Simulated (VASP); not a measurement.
Al3GaN4:

```
Al Ga N
1.0
     3.35223    0.00000    0.00000
     0.00000    3.35223    0.00000
     0.00000    0.00000    9.48153
Al Ga N
3 1 4
Direct
  0.00000 0.00000 0.25000
  0.50000 0.50000 0.50000
  0.00000 0.00000 0.75000
  0.50000 0.50000 0.00000
  0.00000 0.00000 0.00000
  0.50000 0.50000 0.25000
  0.00000 0.00000 0.50000
  0.50000 0.50000 0.75000
```

```yaml
Program: VASP 6.6.1
Task: relaxation of cell and atoms
Functional: PBE
Potentials_or_basis: VASP PAW PBE potentials, release 64 (Al, Ga_d, N)
Cutoff: 600 eV
k_mesh: 6 × 6 × 2
Occupations: gaussian, width 0.1 eV
Spin: no spin polarisation
```

At the start: pressure -40.5 GPa; volume 13.32 Å³/atom.

How do energy, volume and symmetry change on relaxing?

Over 9 steps the energy falls by 853.1 meV/atom and the volume is 8.78 Å³/atom (-34.1 %); space group P4/mmm (No. 123, to 0.05 Å).

Step by step:
```csv
step,energy change (eV),largest force (eV/Å),pressure (GPa),volume (Å³)
1,0.0000,0.4262,-40.48,106.55
2,-6.0539,0.5540,34.86,62.63
3,-6.7967,0.5153,0.02,70.17
4,-6.7927,0.5183,2.28,69.54
5,-6.8132,0.2995,-2.01,70.75
6,-6.8135,0.2931,-1.53,70.61
7,-6.8240,0.1130,-0.19,70.22
8,-6.8247,0.0569,0.27,70.10
9,-6.8249,0.0348,-0.20,70.22
```

Final structure:
```
Al Ga N
1.0
     2.91647    0.00000    0.00000
     0.00000    2.91647    0.00000
     0.00000    0.00000    8.25556
Al Ga N
3 1 4
Direct
  0.00000 0.00000 0.25441
  0.50000 0.50000 0.50000
  0.00000 0.00000 0.74559
  0.50000 0.50000 0.00000
  0.00000 0.00000 0.00000
  0.50000 0.50000 0.25618
  0.00000 0.00000 0.50000
  0.50000 0.50000 0.74382
```

Caveat: the volume moved by over 15 % at a fixed basis, so the end points are rough.

Run time: the PBE cell relaxation behind this (8 atoms in its input) needed 4.9 min on one MPI rank of Intel Xeon Platinum 8559C (Emerald Rapids). The command was `mpirun -np 1 vasp_std > vasp.out`. The host was shared with other jobs.
